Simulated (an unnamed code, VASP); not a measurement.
One calculation of MoS2, two programs

File INCAR:

```
SYSTEM = MoS2
PREC = Accurate ; ENCUT = 520
EDIFF = 1E-8 ; ISMEAR = -1
SIGMA = 0.05 ; LREAL = .FALSE.
LASPH = .TRUE. ; NELM = 80
ALGO = Normal ; ISIF = 2
LWAVE = .FALSE. ; LCHARG = .FALSE.
GGA = PS ; LEFG = .TRUE.
NBANDS = 20
```

File KPOINTS:

```
regular mesh
0
G
  13 13 13
  0 0 0
```

File POSCAR:

```
MoS2
1.0
    1.5708859406      0.9069514207      6.0822325872
   -1.5708859406      0.9069514207      6.0822325872
    0.0000000000     -1.8139028413      6.0822325872
Mo S
1 2
Direct
    0.0000000000      0.0000000000      0.0000000000
    0.7484000000      0.7484000000      0.7484000000
    0.5849000000      0.5849000000      0.5849000000
```

Input for the unnamed code:

```yaml
crystal:
  lattice:
    - [1.5708859406, 0.9069514207, 6.0822325872]
    - [-1.5708859406, 0.9069514207, 6.0822325872]
    - [0.0, -1.8139028413, 6.0822325872]
  atoms:
    - { symbol: Mo, position: [0.0, 0.0, 0.0] }
    - { symbol: S, position: [0.7484, 0.7484, 0.7484] }
    - { symbol: S, position: [0.5849, 0.5849, 0.5849] }
kpoints:
  mp_grid: { grid: [13, 13, 13] }
scf:
  occupations: { method: fermi_dirac, width: 0.05 }
hamiltonian:
  xc: pbesol
  pseudopotentials: { kind: all_electron, datasets: crystal }
output:
  forces: true
  stress: true
  eigenvalues: true
  efg: { contact_densities: true }
```

Change from the starting cell: volume scaled by 0.98, crystal datasets.

Alike in both runs: task electric field gradients; functional PBEsol; k mesh 13 × 13 × 13; occupations fermi-dirac, width 0.05 eV; no spin polarisation.

|  | VASP | unnamed code |
| --- | --- | --- |
| version | VASP 6.6.1 | unnamed code |
| potentials or method | VASP PAW PBE potentials, release 64 (Mo_sv, S), cutoff 520 eV | all-electron PAW with datasets made for the crystal, scalar-relativistic |

|  | VASP | unnamed code | unnamed code less VASP |
| --- | --- | --- | --- |
| pressure (GPa) | 7.8 | 7.8 | +0.05 |
| traceless stress, the component that is largest in VASP (GPa) | 5.41 | 5.43 | +0.018 |
| rms of the force components (eV/Å) | 0.659 | 0.661 | +0.0017 |
| size of Vzz on the site where it differs most (V/Å²) | 95.9 | 93.3 | -2.60 |

VASP's potentials were made for PBE, not for PBEsol. Atom by atom the forces differ by 0.002 eV/Å (rms over components). The unnamed code ran all-electron here, and VASP with PAW potentials.

How long it took:

|  | unnamed code | VASP |
| --- | --- | --- |
| wall time | 56 s | not given |
| run on | 1 thread | 1 core |
| processor | Intel Xeon Platinum 8488C (Sapphire Rapids) | Intel Xeon 8259CL |
| launch command | `dft run input.yaml --threads 1 --pin off --max-ram 6144MiB --backend cpu --events-out ev --progress --plain --runs-dir out` | `mpirun -np 1 vasp_std > vasp.out` |

Each run was timed once on a shared host, so it is rough. A run may also have computed things that aren't shown. The unnamed code was a development build.
